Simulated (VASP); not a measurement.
# BeSe (F-43m) in VASP: elastic constants with r2SCAN

Aim: the elastic constants of BeSe with r2SCAN.

Program: VASP 6.6.1. These are calculated values, not measurements. Logs are shortened: lines on timing, memory, paths and dates and some standing lists are left out, and cuts for length are marked.

## Step 1: The cell of the first run

The structure is cubic, space group F-43m (No. 216). Conventional cell: a = 5.141 Å, b = 5.141 Å, c = 5.141 Å, α = 90.00°, β = 90.00°, γ = 90.00°. Within 2.9 Å of Be (site symmetry -43m) lie 4 Se at 2.23 Å. Within 2.9 Å of Se (site symmetry -43m) lie 4 Be at 2.23 Å.

## Step 2: Elastic constants, r2SCAN

The input, INCAR:

```
SYSTEM = BeSe
  PREC = Accurate
  ENCUT = 660
  EDIFF = 1E-8
  ISMEAR = 0
  SIGMA = 0.01
  LREAL = .FALSE.
  LASPH = .TRUE.
  NELM = 120
  ALGO = Normal
  ISIF = 3
  LWAVE = .FALSE.
  LCHARG = .FALSE.
  METAGGA = R2SCAN
  LMIXTAU = .TRUE.
  IBRION = 6
  NFREE = 2
  POTIM = 0.015
  NSW = 1
  GGA_COMPAT = .FALSE.
```

The input, KPOINTS:

```
Automatic mesh
0
G
  8 8 8
  0 0 0
```

The input, POSCAR:

```
BeSe
1.0
    0.0000000000      2.5705079861      2.5705079861
    2.5705079861      0.0000000000      2.5705079861
    2.5705079861      2.5705079861      0.0000000000
Be Se
1 1
Direct
    0.0000000000      0.0000000000      0.0000000000
    0.7500000000      0.7500000000      0.7500000000
```

Potentials or basis: VASP PAW PBE potentials, release 64 (Be, Se).

Started as:

```console
$ cat potpaw_PBE.64/Be/POTCAR potpaw_PBE.64/Se/POTCAR > POTCAR
$ mpirun -np 1 vasp_std > vasp.out
```

OUTCAR:

```text
SYSTEM = BeSe
   PREC = Accurate
   ENCUT = 660
   EDIFF = 1E-8
   ISMEAR = 0
   LREAL = .FALSE.
   LASPH = .TRUE.
   NELM = 120
   ISIF = 3
   METAGGA = R2SCAN
   IBRION = 6
   NFREE = 2
   POTIM = 0.015
   NSW = 1

 ion  position               nearest neighbor table
   1  0.000  0.000  0.000-   2 2.23   2 2.23   2 2.23   2 2.23
   2  0.750  0.750  0.750-   1 2.23   1 2.23   1 2.23   1 2.23

  LATTYP: Found a face centered cubic cell.
 ALAT       =     5.1410159722

  Lattice vectors:

 A1 = (   0.0000000000,   2.5705079861,   2.5705079861)
 A2 = (   2.5705079861,   0.0000000000,   2.5705079861)
 A3 = (   2.5705079861,   2.5705079861,   0.0000000000)

Analysis of symmetry for initial positions (statically):
=====================================================================
 Subroutine PRICEL returns:
 Original cell was already a primitive cell.

 Routine SETGRP: Setting up the symmetry group for a
 face centered cubic supercell.

 Subroutine GETGRP returns: Found 24 space group operations
 (whereof 24 operations were pure point group operations)
 out of a pool of 48 trial point group operations.

The static configuration has the point symmetry T_d .

Analysis of symmetry for dynamics (positions and initial velocities):
=====================================================================
 Subroutine PRICEL returns:
 Original cell was already a primitive cell.

 Routine SETGRP: Setting up the symmetry group for a
 face centered cubic supercell.

 Subroutine GETGRP returns: Found 24 space group operations
 (whereof 24 operations were pure point group operations)
 out of a pool of 48 trial point group operations.

The dynamic configuration has the point symmetry T_d .

 Subroutine INISYM returns: Found 24 space group operations
 (whereof 24 operations are pure point group operations),
 and found     1 'primitive' translations

----------------------------------------------------------------------------------------

[... 597 lines left out ...]

 Free energy of the ion-electron system (eV)
  ---------------------------------------------------
  ext. energy  EPLUGINS =         0.00000000
  ---------------------------------------------------
  free energy    TOTEN  =       -20.52700826 eV

  energy without entropy =      -20.52700826  energy(sigma->0) =      -20.52700826

 E-fermi :   3.2689     XC(G=0):  -9.8616

 val. band max:        3.1808112644   @ k =   0.0000   0.0000   0.0000
 cond. band min:       6.2277491622   @ k =   0.5000   0.5000   0.0000
 fundamental gap:      3.0469378979
 Fermi energy:         3.2689491100

 k-point     1 :       0.0000    0.0000    0.0000
  band No.  band energies     occupation
      1     -11.2135      2.00000
      2       3.0800      2.00000
      3       3.1317      2.00000
      4       3.1808      2.00000
      5       8.2699      0.00000
      6       8.6972      0.00000
      7       8.7209      0.00000
      8       8.7466      0.00000
[... 282 lines left out ...]
  FREE ENERGIE OF THE ION-ELECTRON SYSTEM (eV)
  ---------------------------------------------------
  free  energy   TOTEN  =       -20.5270082647 eV

  energy  without entropy=      -20.5270082647  energy(sigma->0) =      -20.52700826

 INTERNAL STRAIN TENSORS FROM STRAINED CELLS
 ============================================

 INTERNAL STRAIN TENSOR FOR ION    1 for displacements in x,y,z  (eV/Angst):
          X           Y           Z          XY          YZ          ZX
  --------------------------------------------------------------------------------
  x     0.00000    -0.00000     0.00000     0.00000    -4.21765     0.00000
  y     0.00000     0.00000    -0.00000    -0.00000    -0.00000    -4.21762
  z     0.00000     0.00000    -0.00000    -4.21830    -0.00000     0.00000

 INTERNAL STRAIN TENSORS FROM DISPLACED ATOMS
 ============================================

 INTERNAL STRAIN TENSOR FOR ION    1 for displacements in x,y,z  (eV/Angst):
          X           Y           Z          XY          YZ          ZX
  --------------------------------------------------------------------------------
  x    -0.00000     0.00000     0.00000     0.00000    -4.21325     0.00000
  y    -0.00000    -0.00000    -0.00000     0.00000     0.00000    -4.21325
  z     0.00000     0.00000    -0.00000    -4.21325     0.00000     0.00000

 INTERNAL STRAIN TENSOR FOR ION    2 for displacements in x,y,z  (eV/Angst):
          X           Y           Z          XY          YZ          ZX
  --------------------------------------------------------------------------------
  x     0.00000     0.00000     0.00000     0.00000     4.21591     0.00000
  y    -0.00000     0.00000    -0.00000     0.00000     0.00000     4.21591
  z     0.00000     0.00000     0.00000     4.21591     0.00000     0.00000

 Eigenvectors and eigenvalues of the dynamical matrix
 ----------------------------------------------------

   1 f  =   15.111572 THz    94.948810 2PiTHz  504.067801 cm-1    62.496414 meV
             X         Y         Z           dx          dy          dz
      0.000000  0.000000  0.000000    -0.000000    0.000000    0.947387
      3.855762  3.855762  3.855762    -0.000000    0.000000   -0.320091
[... 21 lines left out ...]
   6 f/i=    0.000156 THz     0.000979 2PiTHz    0.005197 cm-1     0.000644 meV
             X         Y         Z           dx          dy          dz
      0.000000  0.000000  0.000000    -0.247866    0.202175   -0.012077
      3.855762  3.855762  3.855762    -0.733620    0.598385   -0.035746

--------------------------------------------------------------------------------------------------------

 ELASTIC MODULI CONTR FROM IONIC RELAXATION (kBar)
 Direction    XX          YY          ZZ          XY          YZ          ZX
 --------------------------------------------------------------------------------
 XX          -0.0000     -0.0000     -0.0000     -0.0000     -0.0000      0.0000
 YY          -0.0000     -0.0000     -0.0000     -0.0000     -0.0000     -0.0000
 ZZ          -0.0000     -0.0000     -0.0000     -0.0000     -0.0000      0.0000
 XY          -0.0000     -0.0000     -0.0000   -110.8346     -0.0000      0.0000
 YZ          -0.0000     -0.0000     -0.0000     -0.0000   -110.8346      0.0000
 ZX           0.0000     -0.0000      0.0000      0.0000      0.0000   -110.8346
 --------------------------------------------------------------------------------

 TOTAL ELASTIC MODULI (kBar)
 Direction    XX          YY          ZZ          XY          YZ          ZX
 --------------------------------------------------------------------------------
 XX        1384.7842    562.4169    562.4169     -0.0000     -0.0000      0.0000
 YY         562.4169   1384.7842    562.4169      0.0000     -0.0000     -0.0000
 ZZ         562.4169    562.4169   1384.7842     -0.0000      0.0000      0.0000
 XY          -0.0000      0.0000     -0.0000    721.9195     -0.0000      0.0000
 YZ          -0.0000     -0.0000      0.0000     -0.0000    721.9195      0.0000
 ZX           0.0000     -0.0000      0.0000      0.0000      0.0000    721.9195
 --------------------------------------------------------------------------------
```

Wall time 37 min (1 thread of AMD EPYC 9755, shared host); peak memory 0.23 GiB.

What came out:

| Item | Value |
| --- | --- |
| Elastic constants C11, C12, C44 | 140, 58, 72 GPa |
| Voigt bulk modulus | 85 GPa |
| Highest phonon frequency at Γ, LO-TO splitting left out | 504 cm⁻¹ |

Phonon frequencies in cm⁻¹ (negative: imaginary):
```
              q point        frequencies
(0.000, 0.000, 0.000)  0 0 0 504 504 504
```

Elastic tensor in Voigt notation (GPa, in the Cartesian axes of the cell as first typed):
```
140  58  58   0   0   0
 58 140  58   0   0   0
 58  58 140   0   0   0
  0   0   0  72   0   0
  0   0   0   0  72   0
  0   0   0   0   0  72
```

Clamped-ion elastic tensor (GPa):
```
140  58  58   0   0   0
 58 140  58   0   0   0
 58  58 140   0   0   0
  0   0   0  83   0   0
  0   0   0   0  83   0
  0   0   0   0   0  83
```

On the elastic constants: the cell is under a pressure of 1.3 GPa, the mean of the first three numbers on the first "in kB" line of OUTCAR. By convention, VASP's IBRION = 6 tables give the curvature of the energy in logarithmic strain, while the moduli and stability follow from the slopes of stress against strain. In a stressed cell the two differ by the pressure in the nine constants of the upper-left block (C11, C12, …, C33). So 1.3 GPa was added to those nine, and the others, such as C44, are unchanged. That makes C11 140 GPa in place of 138, and the Voigt bulk modulus 85 GPa in place of 84. The table in the OUTCAR excerpt is as VASP printed it.

Caveat: the cell is under stress, which shifts elastic constants; the PAW data sets were made with another functional, which shifts forces and pressure a little.
